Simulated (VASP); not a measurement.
# GaP (Imm2) in VASP: single point with PBEsol

Aim: the single point of GaP with PBEsol.

Everything below comes from runs of VASP 6.6.1. Logs are shortened: lines on timing, memory, paths and dates and some standing lists are left out, and cuts for length are marked.

### 1 The cell of the first run

Symmetry: Imm2, No. 44, orthorhombic system. The conventional cell has a = 3.807 Å, b = 3.846 Å, c = 5.462 Å, α = 90.00°, β = 90.00°, γ = 90.00°. Ga (site symmetry mm2) has 4 P at 2.35 Å within 3.1 Å. Within 3.1 Å of P (site symmetry mm2) lie 4 Ga at 2.35 Å.

### 2 Single point, PBEsol, non-collinear spin, zero start, spin-orbit coupling

Contents of INCAR:

```
  PREC = Accurate
  ENCUT = 500
  EDIFF = 1E-6
  ISMEAR = 0
  SIGMA = 0.01
  LREAL = F
  LASPH = T
  NELM = 200
  ALGO = Normal
  ISIF = 2
  LWAVE = F
  LCHARG = F
  LNONCOLLINEAR = T
  MAGMOM = 0 0 0 0 0 0
  LORBIT = 11
  LSORBIT = T
  GGA_COMPAT = F
  LORBMOM = T
  GGA = PS
  NBANDS = 30
```

Contents of KPOINTS:

```
regular mesh
0
Gamma
  8 8 8
```

Contents of POSCAR:

```
GaP
1.0
   -0.0138831627      2.7059157701      2.7309993003
    2.7059157701     -0.0138831627      2.7309993003
    2.6920326074      2.6920326074      0.0000000000
Ga P
1 1
Direct
   -0.0007484476     -0.0007484476      0.0007484476
    0.2507484476      0.2507484476      0.2492515524
```

Potentials or basis: VASP PAW PBE potentials, release 64 (Ga_d, P).

Started as:

```console
> cat potpaw_PBE.64/Ga_d/POTCAR potpaw_PBE.64/P/POTCAR > POTCAR
> mpirun -np 1 vasp_ncl > vasp.out
```

OUTCAR:

```text
PREC = Accurate
   ENCUT = 500
   EDIFF = 1E-6
   ISMEAR = 0
   LREAL = F
   LASPH = T
   NELM = 200
   ISIF = 2
   LNONCOLLINEAR = T
   LORBIT = 11
   LSORBIT = T
   GGA = PS

 ion  position               nearest neighbor table
   1  0.999  0.999  0.001-   2 2.35   2 2.35   2 2.35   2 2.35
   2  0.251  0.251  0.249-   1 2.35   1 2.35   1 2.35   1 2.35

  LATTYP: Found a body centered orthorhombic cell.
 ALAT       =     3.8071090237
 B/A-ratio  =     1.0103142604
 C/A-ratio  =     1.4346840520

  Lattice vectors:

 A1 = (   0.0138831627,  -2.7059157701,  -2.7309993003)
 A2 = (  -0.0138831627,   2.7059157701,  -2.7309993003)
 A3 = (   2.7059157701,  -0.0138831627,   2.7309993003)

Analysis of symmetry for initial positions (statically):
=====================================================================
 Subroutine PRICEL returns:
 Original cell was already a primitive cell.

 Routine SETGRP: Setting up the symmetry group for a
 body centered orthorhombic supercell.

 Subroutine GETGRP returns: Found  4 space group operations
 (whereof  4 operations were pure point group operations)
 out of a pool of  8 trial point group operations.

The static configuration has the point symmetry C_2v.

Analysis of symmetry for dynamics (positions and initial velocities):
=====================================================================
 Subroutine PRICEL returns:
 Original cell was already a primitive cell.

 Routine SETGRP: Setting up the symmetry group for a
 body centered orthorhombic supercell.

 Subroutine GETGRP returns: Found  4 space group operations
 (whereof  4 operations were pure point group operations)
 out of a pool of  8 trial point group operations.

The dynamic configuration has the point symmetry C_2v.

Analysis of structural, dynamic, and magnetic symmetry:
=====================================================================
 Subroutine PRICEL returns:
 Original cell was already a primitive cell.

 Routine SETGRP: Setting up the symmetry group for a
 body centered orthorhombic supercell.

 Subroutine GETGRP returns: Found  4 space group operations
 (whereof  4 operations were pure point group operations)
 out of a pool of  8 trial point group operations.

The overall configuration has the point symmetry C_2v.

 Subroutine INISYM returns: Found  4 space group operations
 (whereof  4 operations are pure point group operations),
 and found     1 'primitive' translations

----------------------------------------------------------------------------------------

                                     Primitive cell

  volume of cell :      39.9916

  direct lattice vectors                    reciprocal lattice vectors
    -0.013883163  2.705915770  2.730999300    -0.183837119  0.183837119  0.183083167
     2.705915770 -0.013883163  2.730999300     0.183837119 -0.183837119  0.183083167
     2.692032607  2.692032607  0.000000000     0.185733263  0.185733263 -0.183083167

  length of vectors
     3.844545497  3.844545497  3.807109024     0.317980532  0.317980532  0.320176726

  position of ions in fractional coordinates (direct lattice)
     0.999251552  0.999251552  0.000748448
     0.250748448  0.250748448  0.249251552

  ion indices of the primitive-cell ions
   primitive index   ion index
                 1           1
                 2           2

----------------------------------------------------------------------------------------

 KPOINTS: regular mesh

Automatic generation of k-mesh.
 Grid dimensions read from file:
 generate k-points for:    8    8    8

 Generating k-lattice:

  Cartesian coordinates                     Fractional coordinates (reciprocal lattice)
    -0.022979640  0.022979640  0.022885396     0.125000000  0.000000000  0.000000000
     0.022979640 -0.022979640  0.022885396     0.000000000  0.125000000  0.000000000
     0.023216658  0.023216658 -0.022885396     0.000000000  0.000000000  0.125000000

  Length of vectors
     0.039747566  0.039747566  0.040022091

  Shift w.r.t. Gamma in fractional coordinates (k-lattice)
     0.000000000  0.000000000  0.000000000

 Subroutine IBZKPT returns following result:
 ===========================================

 Found    164 irreducible k-points:

 Following reciprocal coordinates:
            Coordinates               Weight
  0.000000  0.000000  0.000000      1.000000
  0.125000  0.000000  0.000000      2.000000
 -0.125000 -0.000000  0.000000      2.000000
  0.250000  0.000000  0.000000      2.000000
 -0.250000 -0.000000  0.000000      2.000000
  0.375000  0.000000  0.000000      2.000000
[... 16 lines left out ...]
 -0.250000 -0.250000  0.000000      1.000000
  0.375000  0.250000  0.000000      2.000000
[... 19 lines left out ...]
   EDIFF  = 0.1E-05   stopping-criterion for ELM
   LREAL  =      F    real-space projection
   EDIFFG = 0.1E-04   stopping-criterion for IOM
   NSW    =      0    number of steps for IOM
   IBRION =     -1    ionic relax: 0-MD 1-quasi-New 2-CG
   NFREE  =      0    steps in history (QN), initial steepest desc. (CG)
   ISIF   =      2    stress and relaxation
   ISYM   =      2    0-nonsym 1-usesym 2-fastsym
   POTIM  = 0.5000    time-step for ionic-motion
   TEBEG  =    0.0;   TEEND  =   0.0 temperature during run
   PSTRESS=    0.0 pullay stress
   NELECT =      18.0000    total number of electrons
   NUPDOWN=      -1.0000    fix difference up-down
   EMIN   =  10.00;   EMAX   =-10.00  energy-range for DOS
   EFERMI =   0.00;   METHOD = LEGACY
   ISMEAR =     0;   SIGMA  =   0.01  broadening in eV -4-tet -1-fermi 0-gaus
   EFERMI_NEDOS =   21; number of points for ismear=-14 and -15
   IALGO  =     38    algorithm
   IMIX   =      4    mixing-type and parameters
     AMIX     =   0.40;   BMIX     =  1.00
     AMIX_MAG =   1.60;   BMIX_MAG =  1.00
  volume/ion in A,a.u.               =      20.00       134.94
  Fermi-wavevector in a.u.,A,eV,Ry     =   1.254612  2.370873 21.416267  1.574051
  Thomas-Fermi vector in A             =   2.388409
   LORBIT       =     11    0 simple, 1 ext, 2 COOP (PROOUT), +10 PAW based schemes
   GGA     = PS    functional components
   LHFCALC =     F    Hartree Fock is set to
   AEXX    =    0.0000 exact exchange contribution
   IVDW    =     0    specifies the selected vdW correction
   LEPSILON=     F    determine dielectric tensor
   LRPA    =     F    only Hartree local field effects (RPA)
 Gauss-broadening in eV      SIGMA  =   0.01
  energy-cutoff  :      500.00
  volume of cell :       39.99
 maximum number of plane-waves:      2056
   NGX = 13   NGY = 13   NGZ = 13

 number of electron      18.0000010 magnetization      -0.0000000     -0.0000000     -0.0000000

 number of electron      18.0000010 magnetization       0.0000000      0.0000000      0.0000000

 number of electron      18.0000010 magnetization       0.0000000     -0.0000000     -0.0000000

 Free energy of the ion-electron system (eV)
  ---------------------------------------------------
  ext. energy  EPLUGINS =         0.00000000
  ---------------------------------------------------
  free energy    TOTEN  =        -9.92565911 eV

  energy without entropy =       -9.92565911  energy(sigma->0) =       -9.92565911

 E-fermi :   4.8720     XC(G=0): -10.0765

 val. band max:        4.7659109556   @ k =   0.0000   0.0000   0.0000
 cond. band min:       6.1633140479   @ k =   0.5000   0.0000   0.5000
 fundamental gap:      1.3974030923
 Fermi energy:         4.8719798895

 k-point     1 :       0.0000    0.0000    0.0000
  band No.  band energies     occupation
      1     -10.1046      1.00000
      2     -10.1046      1.00000
      3     -10.1029      1.00000
      4     -10.1029      1.00000
      5      -9.6884      1.00000
      6      -9.6884      1.00000
[... 781 lines left out ...]
     29      16.2165      0.00000
     30      16.2210      0.00000

 [... further k-points ...]
[... 5 lines left out ...]
  --------------------------------------------------------------------------------------
  -------------------------------------------------------------------------------------
  Total        0.1285446      0.1285446     -0.0492215      0.1737177      0.0000000      0.0000000
  in kB        5.1498635      5.1498635     -1.9719534      6.9596273      0.0000000      0.0000000
  external PRESSURE =       2.7759246 kB  Pullay stress =       0.0000000 kB

 VOLUME and BASIS-vectors are now :
 -----------------------------------------------------------------------------
  energy-cutoff  :      500.00
  volume of cell :       39.99
      direct lattice vectors                 reciprocal lattice vectors
    -0.013883163  2.705915770  2.730999300    -0.183837119  0.183837119  0.183083167
     2.705915770 -0.013883163  2.730999300     0.183837119 -0.183837119  0.183083167
     2.692032607  2.692032607  0.000000000     0.185733263  0.185733263 -0.183083167

 POSITION                                       TOTAL-FORCE (eV/Angst)
 -----------------------------------------------------------------------------------
      2.69203      2.69203      5.45791         0.000000      0.000000      0.002825
      1.34602      1.34602      1.36959        -0.000000     -0.000000     -0.002825
 -----------------------------------------------------------------------------------
    total drift:                               -0.000000     -0.000000      0.000235

  FREE ENERGIE OF THE ION-ELECTRON SYSTEM (eV)
  ---------------------------------------------------
  free  energy   TOTEN  =        -9.9256591122 eV

  energy  without entropy=       -9.9256591122  energy(sigma->0) =       -9.92565911

 orbital moment (x)

 # of ion     p       d       tot
 ----------------------------------------
  1         0.000   0.000   0.000
  2         0.000   0.000   0.000
 ----------------------------------------
            0.000   0.000   0.000

 orbital moment (y)

 # of ion     p       d       tot
 ----------------------------------------
  1         0.000   0.000   0.000
  2         0.000   0.000   0.000
 ----------------------------------------
            0.000   0.000   0.000

 orbital moment (z)

 # of ion     p       d       tot
 ----------------------------------------
  1         0.000  -0.000  -0.000
  2         0.000   0.000   0.000
 ----------------------------------------
            0.000  -0.000  -0.000

 Spin-Orbit-Coupling matrix elements

 Ion:    1  E_soc:     -0.0118792
 l=   1
     0.0000000    -0.0011198    -0.0011194
    -0.0011198     0.0000000    -0.0011198
    -0.0011194    -0.0011198     0.0000000
 l=   2
     0.0000000    -0.0001752     0.0000000    -0.0001752    -0.0006850
    -0.0001752     0.0000000    -0.0005137    -0.0001753    -0.0001712
     0.0000000    -0.0005137     0.0000000    -0.0005137     0.0000000
    -0.0001752    -0.0001753    -0.0005137     0.0000000    -0.0001712
    -0.0006850    -0.0001712     0.0000000    -0.0001712     0.0000000
 l=   3
     0.0000000     0.0000000     0.0000000     0.0000000     0.0000000     0.0000000     0.0000000
     0.0000000     0.0000000     0.0000000     0.0000000     0.0000000     0.0000000     0.0000000
     0.0000000     0.0000000     0.0000000     0.0000000     0.0000000     0.0000000     0.0000000
     0.0000000     0.0000000     0.0000000     0.0000000     0.0000000     0.0000000     0.0000000
     0.0000000     0.0000000     0.0000000     0.0000000     0.0000000     0.0000000     0.0000000
     0.0000000     0.0000000     0.0000000     0.0000000     0.0000000     0.0000000     0.0000000
     0.0000000     0.0000000     0.0000000     0.0000000     0.0000000     0.0000000     0.0000000

 Ion:    2  E_soc:     -0.0008897
 l=   1
     0.0000000    -0.0001480    -0.0001488
    -0.0001480     0.0000000    -0.0001480
    -0.0001488    -0.0001480     0.0000000
 l=   2
     0.0000000     0.0000000     0.0000000     0.0000000     0.0000000
     0.0000000     0.0000000     0.0000000     0.0000000     0.0000000
     0.0000000     0.0000000     0.0000000     0.0000000     0.0000000
     0.0000000     0.0000000     0.0000000     0.0000000     0.0000000
     0.0000000     0.0000000     0.0000000     0.0000000     0.0000000
 l=   3
     0.0000000     0.0000000     0.0000000     0.0000000     0.0000000     0.0000000     0.0000000
     0.0000000     0.0000000     0.0000000     0.0000000     0.0000000     0.0000000     0.0000000
     0.0000000     0.0000000     0.0000000     0.0000000     0.0000000     0.0000000     0.0000000
     0.0000000     0.0000000     0.0000000     0.0000000     0.0000000     0.0000000     0.0000000
     0.0000000     0.0000000     0.0000000     0.0000000     0.0000000     0.0000000     0.0000000
     0.0000000     0.0000000     0.0000000     0.0000000     0.0000000     0.0000000     0.0000000
     0.0000000     0.0000000     0.0000000     0.0000000     0.0000000     0.0000000     0.0000000

 total charge

# of ion       s       p       d       tot
------------------------------------------
    1        0.865   0.867  10.015  11.746
    2        1.017   1.516   0.000   2.533
--------------------------------------------------
tot          1.882   2.382  10.015  14.279

 magnetization (x)

# of ion       s       p       d       tot
------------------------------------------
    1       -0.000   0.000   0.000  -0.000
    2        0.000   0.000   0.000   0.000
--------------------------------------------------
tot         -0.000   0.000   0.000  -0.000

 magnetization (y)

# of ion       s       p       d       tot
------------------------------------------
    1        0.000   0.000   0.000   0.000
    2        0.000  -0.000   0.000  -0.000
--------------------------------------------------
tot          0.000  -0.000   0.000  -0.000

 magnetization (z)

# of ion       s       p       d       tot
------------------------------------------
    1        0.000   0.000   0.000   0.000
    2        0.000   0.000   0.000   0.000
--------------------------------------------------
tot          0.000   0.000   0.000   0.000
```

Wall time 7.1 min (1 thread of Oxide Virtual Turin-like, shared host); peak memory 0.39 GiB.

What came out:

| Quantity | Value |
| --- | --- |
| Free energy | -9.9257 eV |
| Pressure | 0.3 GPa |
| Net moment | 0.00 μB per cell |
| Valence electrons inside the program's atomic spheres | Ga 11.75; P 2.53 |

Forces in eV/Å, atoms in the order of the input:
```
Ga   0.000  0.000  0.003
P    0.000  0.000 -0.003
```

Moments on the atoms (μB; x, y, z):
```
Ga  0.00 0.00 0.00
P   0.00 0.00 0.00
```

Caveat: the PAW data sets were made with another functional, which shifts forces and pressure a little.
